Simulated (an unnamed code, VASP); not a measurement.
# Two plane-wave programs on InSb3

POSCAR

```
InSb3
1.0
    4.8063670000      0.0000000000      0.0000000000
    0.0000000000      4.8063670000      0.0000000000
    0.0000000000      0.0000000000      4.8063670000
Sb In
3 1
Direct
    0.5000000000      0.5000000000      0.0000000000
    0.0000000000      0.5000000000      0.5000000000
    0.5000000000      0.0000000000      0.5000000000
    0.0000000000      0.0000000000      0.0000000000
```

The input INCAR.step1:

```
SYSTEM = InSb3
  PREC = Accurate
  ENCUT = 600
  ISMEAR = -1
  SIGMA = 0.05
  LREAL = .FALSE.
  LASPH = .TRUE.
  NELM = 100
  GGA = PE
  ALGO = Normal
  EDIFF = 1E-4
  LWAVE = .TRUE.
  LCHARG = .FALSE.
```

Contents of INCAR.step2:

```
SYSTEM = InSb3
  PREC = Accurate
  ENCUT = 600
  EDIFF = 1E-6
  ISMEAR = -1
  SIGMA = 0.05
  LREAL = .FALSE.
  LASPH = .TRUE.
  NELM = 100
  ALGO = Normal
  ISIF = 3
  LWAVE = .FALSE.
  LCHARG = .FALSE.
  METAGGA = R2SCAN
  LMIXTAU = .TRUE.
  IBRION = 2
  NSW = 60
  EDIFFG = -0.01
  ISTART = 1
```

Contents of KPOINTS:

```
regular mesh
0
G
  6 6 6
  0 0 0
```

The input input.yaml:

```yaml
crystal:
  lattice:
    - [4.806367, 0.0, 0.0]
    - [0.0, 4.806367, 0.0]
    - [0.0, 0.0, 4.806367]
  atoms:
    - { symbol: Sb, position: [0.5, 0.5, 0.0] }
    - { symbol: Sb, position: [0.0, 0.5, 0.5] }
    - { symbol: Sb, position: [0.5, 0.0, 0.5] }
    - { symbol: In, position: [0.0, 0.0, 0.0] }
hamiltonian:
  xc: r2scan
  pseudopotentials: { kind: paw }
kpoints:
  mp_grid: { grid: [6, 6, 6] }
scf:
  occupations: { method: fermi_dirac, width: 0.05 }
output:
  forces: true
  stress: true
  eigenvalues: true
relax:
  f_tol: 0.01
  max_steps: 40
  cell: { stress_tol: 0.05 }
```

Alike in both runs: task relaxation of cell and atoms; functional r2SCAN; k mesh 6 × 6 × 6; occupations fermi-dirac, width 0.05 eV; no spin polarisation.

|  | VASP | unnamed code |
| --- | --- | --- |
| version | VASP 6.6.1 | unnamed code |
| potentials or method | VASP PAW PBE potentials, release 64 (Sb, In_d) | unnamed-code PAW |
| plane-wave cutoff (eV) | 600 | 500 |
| valence electrons in the cell | 28 | 58 |

The unnamed code gave:

- gap on the k mesh at the Fermi level, each at its own relaxed structure (eV): none
- relaxed volume (Å³/atom): 27.46
- relaxed length of the cell vector where the two differ most in proportion (Å): 4.789

Problem. Which values does VASP return?

Solution. gap on the k mesh at the Fermi level, each at its own relaxed structure (eV): none; relaxed volume (Å³/atom): 27.44; relaxed length of the cell vector where the two differ most in proportion (Å): 4.788.

VASP's potentials were made for PBE, not for r2SCAN. A gap of «none» marks a metal or a gap that the smearing closes. VASP's potentials hold 28 valence electrons a cell and the unnamed code's 58, so a difference there can come from the potentials and not from the codes.

Neither program's run includes spin-orbit coupling. Noted on the unnamed code's run: the plane-wave basis is chosen anew once the cell has moved, so the energies of steps on either side of that aren't comparable.

Run times:

- unnamed code: 7.1 s of wall time on 2 threads of an AMD EPYC 9R45 (Zen 5), started by `dft run input.yaml --threads 2 --pin off --max-ram 5632MiB --backend cpu --events-out ev --progress --plain --runs-dir out`.

Each run was timed once on a host shared with other jobs, which can slow it. The unnamed code's time covers its whole relaxation, of 4 steps. The unnamed code was a development build.
